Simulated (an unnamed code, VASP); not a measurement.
## SrTiO3 in VASP and in the unnamed code

Contents of INCAR:

```
SYSTEM = SrTiO3
ALGO     = Normal         ! electronic algorithm
EDIFF    = 1E-6           ! SCF threshold, eV
ENCUT    = 520            ! plane-wave cutoff, eV
GGA      = PE             ! functional
ISIF     = 2              ! what is computed and relaxed
ISMEAR   = 0              ! smearing method
LASPH    = .TRUE.         ! aspherical terms in the spheres
LCHARG   = .TRUE.         ! write CHGCAR
LELF     = .TRUE.         ! ELF
LREAL    = .FALSE.        ! projectors in reciprocal space
LVHAR    = .TRUE.       
LWAVE    = .FALSE.        ! write WAVECAR
NBANDS   = 51             ! bands
NELM     = 100            ! most SCF steps
PREC     = Accurate       ! precision mode
SIGMA    = 0.05           ! smearing width, eV
```

Contents of KPOINTS:

```
k-points
0
G
  8 8 8
  0 0 0
```

POSCAR

```
SrTiO3
1.0
   -2.6773096127      2.7298010872      3.8677928605
    2.7298010872     -2.6773096127      3.8677928605
    2.7142513974      2.7142513974     -3.8308510758
Sr Ti O
2 2 6
Direct
    0.7500000000      0.2500000000      0.5000000000
    0.2500000000      0.7500000000      0.5000000000
    0.0000000000      0.0000000000      0.0000000000
    0.5000000000      0.5000000000      0.0000000000
    0.2500000000      0.2500000000      0.0000000000
    0.7500000000      0.7500000000      0.0000000000
    0.7280787197      0.2280787197      0.9561574394
    0.2280787197      0.2719212803      0.5000000000
    0.2719212803      0.7719212803      0.0438425606
    0.7719212803      0.7280787197      0.5000000000
```

Input for the unnamed code:

```yaml
crystal:
  lattice:
    - [-2.6773096127, 2.7298010872, 3.8677928605]
    - [2.7298010872, -2.6773096127, 3.8677928605]
    - [2.7142513974, 2.7142513974, -3.8308510758]
  atoms:
    - { symbol: Sr, position: [0.75, 0.25, 0.5] }
    - { symbol: Sr, position: [0.25, 0.75, 0.5] }
    - { symbol: Ti, position: [0.0, 0.0, 0.0] }
    - { symbol: Ti, position: [0.5, 0.5, 0.0] }
    - { symbol: O, position: [0.25, 0.25, 0.0] }
    - { symbol: O, position: [0.75, 0.75, 0.0] }
    - { symbol: O, position: [0.7280787197, 0.2280787197, 0.9561574394] }
    - { symbol: O, position: [0.2280787197, 0.2719212803, 0.5] }
    - { symbol: O, position: [0.2719212803, 0.7719212803, 0.0438425606] }
    - { symbol: O, position: [0.7719212803, 0.7280787197, 0.5] }
basis:
  ecutwfc: 520.0
kpoints:
  mp_grid: { grid: [8, 8, 8] }
hamiltonian:
  xc: pbe
  pseudopotentials: { kind: paw, paw: { folder: soft_1 } }
scf:
  occupations: { method: gaussian, width: 0.05 }
output:
  forces: true
  stress: true
  eigenvalues: true
```

Change from the starting cell: equal engineering shear yz, xz and xy +0.0133, equal normal strain along x, y and z -0.0200.

Alike in both runs: task single point; functional PBE; k mesh 8 × 8 × 8; occupations gaussian, width 0.05 eV; no spin polarisation.

```csv
,VASP,unnamed code
version,VASP 6.6.1,unnamed code
potentials or method,"VASP PAW PBE potentials, release 64 (Sr_sv, Ti_sv, O)","scalar-relativistic, plane waves, PAW"
plane-wave cutoff (eV),520,520
valence electrons in the cell,80,80
```

The unnamed code gave:

- gap on the k mesh at the Fermi level (eV): 2.02
- least direct gap on the mesh (eV): 2.03
- pressure (GPa): 11.9
- traceless stress, the component that is largest in VASP (GPa): -1.89
- rms of the force components (eV/Å): 0.020

Q: Which values does VASP return?

A: gap on the k mesh at the Fermi level (eV): 1.98; least direct gap on the mesh (eV): 1.99; pressure (GPa): 12.6; traceless stress, the component that is largest in VASP (GPa): -1.92; rms of the force components (eV/Å): 0.019.

Atom by atom the forces differ by 0.003 eV/Å (rms over components).

Time and hardware:

|  | VASP | unnamed code |
| --- | --- | --- |
| wall time | not given | 11 s |
| run on | 1 core | 4 threads |
| processor | virtual AMD Turin | Intel Xeon Platinum 8488C (Sapphire Rapids) |
| launch command | `mpirun -np 1 vasp_std > vasp.out` | `dft run input.yaml --threads 4 --pin off --max-ram 8192MiB --backend cpu --events-out ev --progress --plain --runs-dir out` |

Each time is that of a single run on a shared host, so it is rough. A time includes anything else that the run computed. The unnamed code was a development build.
